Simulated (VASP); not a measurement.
# Al3BN2 (C222) in VASP: single point with PBE

Aim: the single point of Al3BN2 with PBE.

Everything below comes from runs of VASP 6.6.1. Logs are shortened: lines on timing, memory, paths and dates and some standing lists are left out, and cuts for length are marked.

### 1 The cell of the first run

The typed cell holds 6 atoms: a = 4.260 Å, b = 4.260 Å, c = 5.165 Å, α = 90.00°, β = 90.00°, γ = 90.04°.

The cell was generated, and may not be a known phase.

### 2 Single point, PBE

Contents of INCAR:

```
SYSTEM = Al3BN2
ALGO = Normal ; EDIFF = 1E-6
ENCUT = 1330 ; GGA = PE
GGA_COMPAT = .FALSE. ; ISIF = 2
ISMEAR = 0 ; LASPH = .TRUE.
LCHARG = .FALSE. ; LREAL = .FALSE.
LWAVE = .FALSE. ; NBANDS = 20
NELM = 120 ; PREC = Accurate
SIGMA = 0.15
```

Contents of KPOINTS:

```
k-points
0
G
  3 3 2
  0 0 0
```

Contents of POSCAR:

```
Al3BN2
1.0
    3.0112286666     -3.0134877157      0.0000000000
    3.0112286666      3.0134877157      0.0000000000
    0.0000000000      0.0000000000      5.1654766166
Al B N
3 1 2
Direct
    0.0000000000      0.5000000000     -0.0002932346
    0.5000000000      0.0000000000      1.0002932346
    0.5000000000      0.5000000000      0.5000000000
    0.0000000000      0.0000000000      0.0000000000
    0.5000000000      0.5000000000      0.1366211340
    0.5000000000      0.5000000000      0.8633788660
```

Potentials or basis: VASP PAW PBE potentials, release 64 (Al, B_h, N_h).

The run is started by

```sh
cat potpaw_PBE.64/Al/POTCAR potpaw_PBE.64/B_h/POTCAR potpaw_PBE.64/N_h/POTCAR > POTCAR
mpirun -np 1 vasp_std > vasp.out
```

OUTCAR:

```text
SYSTEM = Al3BN2
   EDIFF = 1E-6
   ENCUT = 1330
   GGA = PE
   ISIF = 2
   ISMEAR = 0
   LASPH = .TRUE.
   LREAL = .FALSE.
   NELM = 120
   PREC = Accurate

 ion  position               nearest neighbor table
   1  0.000  0.500  1.000-   4 2.13   4 2.13   6 2.24   6 2.24   5 2.24   5 2.24   2 3.01   2 3.01
                             2 3.01   2 3.01   3 3.35   3 3.35   3 3.35   3 3.35
   2  0.500  0.000  0.000-   4 2.13   4 2.13   5 2.24   5 2.24   6 2.24   6 2.24   1 3.01   1 3.01
                             1 3.01   1 3.01   3 3.35   3 3.35   3 3.35   3 3.35
   3  0.500  0.500  0.500-   5 1.88   6 1.88   1 3.35   2 3.35   2 3.35   1 3.35   2 3.35   2 3.35
                             1 3.35   1 3.35
   4  0.000  0.000  0.000-   1 2.13   2 2.13   1 2.13   2 2.13
   5  0.500  0.500  0.137-   6 1.41   3 1.88   2 2.24   2 2.24   1 2.24   1 2.24
   6  0.500  0.500  0.863-   5 1.41   3 1.88   1 2.24   1 2.24   2 2.24   2 2.24

  LATTYP: Found a base centered orthorhombic cell.
 ALAT       =     6.0224573332
 B/A-ratio  =     1.0007502084
 C/A-ratio  =     0.8577024844

  Lattice vectors:

 A1 = (   3.0112286666,  -3.0134877157,   0.0000000000)
 A2 = (   3.0112286666,   3.0134877157,   0.0000000000)
 A3 = (   0.0000000000,   0.0000000000,   5.1654766166)

Analysis of symmetry for initial positions (statically):
=====================================================================
 Subroutine PRICEL returns:
 Original cell was already a primitive cell.

 Routine SETGRP: Setting up the symmetry group for a
 base centered orthorhombic supercell.

 Subroutine GETGRP returns: Found  4 space group operations
 (whereof  4 operations were pure point group operations)
 out of a pool of  8 trial point group operations.

The static configuration has the point symmetry D_2 .

Analysis of symmetry for dynamics (positions and initial velocities):
=====================================================================
 Subroutine PRICEL returns:
 Original cell was already a primitive cell.

 Routine SETGRP: Setting up the symmetry group for a
 base centered orthorhombic supercell.

 Subroutine GETGRP returns: Found  4 space group operations
 (whereof  4 operations were pure point group operations)
 out of a pool of  8 trial point group operations.

The dynamic configuration has the point symmetry D_2 .

 Subroutine INISYM returns: Found  4 space group operations
 (whereof  4 operations are pure point group operations),
 and found     1 'primitive' translations

----------------------------------------------------------------------------------------

                                     Primitive cell

  volume of cell :      93.7462

  direct lattice vectors                    reciprocal lattice vectors
     3.011228667 -3.013487716  0.000000000     0.166045178 -0.165920703  0.000000000
     3.011228667  3.013487716  0.000000000     0.166045178  0.165920703  0.000000000
     0.000000000  0.000000000  5.165476617     0.000000000  0.000000000  0.193592978

  length of vectors
     4.260118108  4.260118108  5.165476617     0.234735342  0.234735342  0.193592978

  position of ions in fractional coordinates (direct lattice)
     0.000000000  0.500000000  0.999706765
     0.500000000  0.000000000  0.000293235
     0.500000000  0.500000000  0.500000000
     0.000000000  0.000000000  0.000000000
     0.500000000  0.500000000  0.136621134
     0.500000000  0.500000000  0.863378866

  ion indices of the primitive-cell ions
   primitive index   ion index
                 1           1
                 2           2
                 3           3
                 4           4
                 5           5
                 6           6

----------------------------------------------------------------------------------------

 KPOINTS: k-points

Automatic generation of k-mesh.
 Grid dimensions read from file:
 generate k-points for:    3    3    2

 Generating k-lattice:

  Cartesian coordinates                     Fractional coordinates (reciprocal lattice)
     0.055348393 -0.055306901  0.000000000     0.333333333  0.000000000  0.000000000
     0.055348393  0.055306901  0.000000000     0.000000000  0.333333333  0.000000000
     0.000000000  0.000000000  0.096796489     0.000000000  0.000000000  0.500000000

  Length of vectors
     0.078245114  0.078245114  0.096796489

  Shift w.r.t. Gamma in fractional coordinates (k-lattice)
     0.000000000  0.000000000  0.000000000

 Subroutine IBZKPT returns following result:
 ===========================================

 Found      8 irreducible k-points:

 Following reciprocal coordinates:
            Coordinates               Weight
  0.000000  0.000000  0.000000      1.000000
  0.333333  0.000000  0.000000      4.000000
  0.333333  0.333333  0.000000      2.000000
 -0.333333  0.333333  0.000000      2.000000
  0.000000  0.000000  0.500000      1.000000
  0.333333  0.000000  0.500000      4.000000
  0.333333  0.333333  0.500000      2.000000
 -0.333333  0.333333  0.500000      2.000000
   k-points           NKPTS =      8   k-points in BZ     NKDIM =      8   number of bands    NBANDS=     20
   number of dos      NEDOS =    301   number of ions     NIONS =      6
   total plane-waves  NPLWV = 186624
   dimension x,y,z NGX =    54 NGY =   54 NGZ =   64
   dimension x,y,z NGXF=   108 NGYF=  108 NGZF=  128
   ions per type =               3   1   2
   NGX,Y,Z   is equivalent  to a cutoff of  21.07, 21.07, 20.60 a.u.
   NGXF,Y,Z  is equivalent  to a cutoff of  42.15, 42.15, 41.20 a.u.
 SYSTEM =  Al3BN2
   PREC   = accura    normal or accurate (medium, high low for compatibility)
   ISTART =      0    job   : 0-new  1-cont  2-samecut
   ICHARG =      2    charge: 1-file 2-atom 10-const
   ISPIN  =      1    spin polarized calculation?
   LNONCOLLINEAR =      F non collinear calculations
   LSORBIT =      F    spin-orbit coupling
   LASPH  =      T    aspherical Exc in radial PAW
   ENCUT  = 1330.0 eV  97.75 Ry    9.89 a.u.  12.67 12.67 15.36*2*pi/ulx,y,z
   NELM   =    120;   NELMIN=  2; NELMDL= -5     # of ELM steps
   EDIFF  = 0.1E-05   stopping-criterion for ELM
   LREAL  =      F    real-space projection
   EDIFFG = 0.1E-04   stopping-criterion for IOM
   NSW    =      0    number of steps for IOM
   IBRION =     -1    ionic relax: 0-MD 1-quasi-New 2-CG
   NFREE  =      0    steps in history (QN), initial steepest desc. (CG)
   ISIF   =      2    stress and relaxation
   ISYM   =      2    0-nonsym 1-usesym 2-fastsym
   POTIM  = 0.5000    time-step for ionic-motion
   TEBEG  =    0.0;   TEEND  =   0.0 temperature during run
   PSTRESS=    0.0 pullay stress
   NELECT =      22.0000    total number of electrons
   NUPDOWN=      -1.0000    fix difference up-down
   EMIN   =  10.00;   EMAX   =-10.00  energy-range for DOS
   EFERMI =   0.00;   METHOD = LEGACY
   ISMEAR =     0;   SIGMA  =   0.15  broadening in eV -4-tet -1-fermi 0-gaus
   EFERMI_NEDOS =   21; number of points for ismear=-14 and -15
   IALGO  =     38    algorithm
   IMIX   =      4    mixing-type and parameters
     AMIX     =   0.40;   BMIX     =  1.00
     AMIX_MAG =   1.60;   BMIX_MAG =  1.00
  volume/ion in A,a.u.               =      15.62       105.44
  Fermi-wavevector in a.u.,A,eV,Ry     =   1.009790  1.908227 13.873541  1.019677
  Thomas-Fermi vector in A             =   2.142740
   LORBIT       =      0    0 simple, 1 ext, 2 COOP (PROOUT), +10 PAW based schemes
   GGA     = PE    functional components
   LHFCALC =     F    Hartree Fock is set to
   AEXX    =    0.0000 exact exchange contribution
   IVDW    =     0    specifies the selected vdW correction
   LEPSILON=     F    determine dielectric tensor
   LRPA    =     F    only Hartree local field effects (RPA)
 non-spin polarized calculation
 Gauss-broadening in eV      SIGMA  =   0.15
  energy-cutoff  :     1330.00
  volume of cell :       93.75
 maximum number of plane-waves:     10358
 NGX is ok and might be reduce to    54

 number of electron      22.0000000 magnetization

 Free energy of the ion-electron system (eV)
  ---------------------------------------------------
  ext. energy  EPLUGINS =         0.00000000
  ---------------------------------------------------
  free energy    TOTEN  =       -30.70967162 eV

  energy without entropy =      -30.68864849  energy(sigma->0) =      -30.69916006

 E-fermi :   4.9957     XC(G=0):  -9.2219

 val. band max:        4.8229448726   @ k =   0.0000   0.0000   0.5000
 cond. band min:       5.0891532577   @ k =  -0.3333   0.3333   0.0000
 fundamental gap:      0.2662083851
 Fermi energy:         4.9957129224

 k-point     1 :       0.0000    0.0000    0.0000
  band No.  band energies     occupation
      1     -15.4808      2.00000
      2      -7.7097      2.00000
      3      -4.2295      2.00000
      4      -2.5815      2.00000
      5      -2.5722      2.00000
      6      -2.5705      2.00000
[... 12 lines left out ...]
     19      10.8243      0.00000
     20      12.0550      0.00000

 k-point     2 :       0.3333    0.0000    0.0000
  band No.  band energies     occupation
      1     -15.4248      2.00000
      2      -7.6569      2.00000
      3      -4.5383      2.00000
      4      -3.7173      2.00000
      5      -2.3658      2.00000
      6      -0.6766      2.00000
[... 12 lines left out ...]
     19      11.8027      0.00000
     20      12.6401      0.00000

 k-point     3 :       0.3333    0.3333    0.0000
  band No.  band energies     occupation
      1     -15.3723      2.00000
      2      -7.6104      2.00000
      3      -4.1890      2.00000
      4      -3.5430      2.00000
      5      -3.5180      2.00000
      6      -1.1231      2.00000
[... 12 lines left out ...]
     19      10.4060      0.00000
     20      10.4808      0.00000

 k-point     4 :      -0.3333    0.3333    0.0000
  band No.  band energies     occupation
      1     -15.3723      2.00000
      2      -7.6104      2.00000
      3      -4.1903      2.00000
      4      -3.5428      2.00000
      5      -3.5142      2.00000
      6      -1.1272      2.00000
[... 12 lines left out ...]
     19      10.4057      0.00000
     20      10.4758      0.00000

 k-point     5 :       0.0000    0.0000    0.5000
  band No.  band energies     occupation
      1     -15.4468      2.00000
      2      -8.1883      2.00000
      3      -3.4558      2.00000
      4      -2.5070      2.00000
      5      -2.5052      2.00000
      6      -2.1370      2.00000
[... 12 lines left out ...]
     19      11.1094      0.00000
     20      12.6360      0.00000

 k-point     6 :       0.3333    0.0000    0.5000
  band No.  band energies     occupation
      1     -15.3919      2.00000
      2      -8.1143      2.00000
      3      -4.3790      2.00000
      4      -2.6988      2.00000
      5      -2.3037      2.00000
      6      -0.6063      2.00000
[... 12 lines left out ...]
     19      11.7484      0.00000
     20      12.6995      0.00000

 k-point     7 :       0.3333    0.3333    0.5000
  band No.  band energies     occupation
      1     -15.3404      2.00000
      2      -8.0492      2.00000
      3      -4.0137      2.00000
      4      -3.4142      2.00000
      5      -2.5806      2.00000
      6      -1.0671      2.00000
[... 12 lines left out ...]
     19      11.7796      0.00000
     20      12.4006      0.00000

 k-point     8 :      -0.3333    0.3333    0.5000
  band No.  band energies     occupation
      1     -15.3404      2.00000
      2      -8.0492      2.00000
      3      -4.0150      2.00000
      4      -3.4105      2.00000
      5      -2.5805      2.00000
      6      -1.0712      2.00000
[... 12 lines left out ...]
     19      11.7817      0.00000
     20      12.4014      0.00000

------------------------ aborting loop because EDIFF is reached ----------------------------------------

  FORCE on cell =-STRESS in cart. coord.  units (eV):
  Direction    XX          YY          ZZ          XY          YZ          ZX
  --------------------------------------------------------------------------------------
  -------------------------------------------------------------------------------------
  Total       -0.0536272     -0.1271430      0.1298177      0.0000000      0.0000000      0.0000000
  in kB       -0.9165206     -2.1729480      2.2186608      0.0000000      0.0000000      0.0000000
  external PRESSURE =      -0.2902692 kB  Pullay stress =       0.0000000 kB

 VOLUME and BASIS-vectors are now :
 -----------------------------------------------------------------------------
  energy-cutoff  :     1330.00
  volume of cell :       93.75
      direct lattice vectors                 reciprocal lattice vectors
     3.011228667 -3.013487716  0.000000000     0.166045178 -0.165920703  0.000000000
     3.011228667  3.013487716  0.000000000     0.166045178  0.165920703  0.000000000
     0.000000000  0.000000000  5.165476617     0.000000000  0.000000000  0.193592978

 POSITION                                       TOTAL-FORCE (eV/Angst)
 -----------------------------------------------------------------------------------
      1.50561      1.50674      5.16396         0.000000      0.000000      0.001236
      1.50561     -1.50674      0.00151         0.000000     -0.000000     -0.001236
      3.01123      0.00000      2.58274         0.000000     -0.000000      0.000000
      0.00000      0.00000      0.00000         0.000000     -0.000000      0.000000
      3.01123      0.00000      0.70571         0.000000     -0.000000      0.057353
      3.01123      0.00000      4.45976         0.000000     -0.000000     -0.057353
 -----------------------------------------------------------------------------------
    total drift:                                0.000000     -0.000000     -0.000000

  FREE ENERGIE OF THE ION-ELECTRON SYSTEM (eV)
  ---------------------------------------------------
  free  energy   TOTEN  =       -30.7096716223 eV

  energy  without entropy=      -30.6886484930  energy(sigma->0) =      -30.69916006
```

Run time: 1.7 min. Hardware: 1 thread of Intel Xeon Platinum 8259CL at 2.50GHz (Skylake/Cascade Lake), shared host; peak memory 0.47 GiB.

Results:

| Property | Result |
| --- | --- |
| Free energy | -30.7097 eV |
| Pressure | 0.0 GPa |
| Largest force | 0.057 eV/Å |
| Band gap on the k mesh | zero (bands 11 and 12 overlap by 0.88 eV) |

Forces on the atoms (eV/Å):
```
Al   0.000  0.000  0.001
Al   0.000  0.000 -0.001
Al   0.000  0.000  0.000
B    0.000  0.000  0.000
N    0.000  0.000  0.057
N    0.000  0.000 -0.057
```

Levels at points of the mesh, in eV from the Fermi level:
| k point | band 9 | band 10 | band 11 | band 12 | band 13 | band 14 |
| --- | --- | --- | --- | --- | --- | --- |
| (0.00, 0.00, 0.00) | -1.04 | -1.03 | -0.84 | -0.78 | -0.59 | 3.48 |
| (0.00, 0.00, 0.50) | -2.15 | -1.02 | -1.01 | -0.17 | 0.19 | 2.63 |

Caveat: the k points lie up to 0.61 Å⁻¹ apart, too coarse for converged energies and pressures of a metal.

The gap in the log of VASP goes by the Fermi energy; the results here count the filled bands.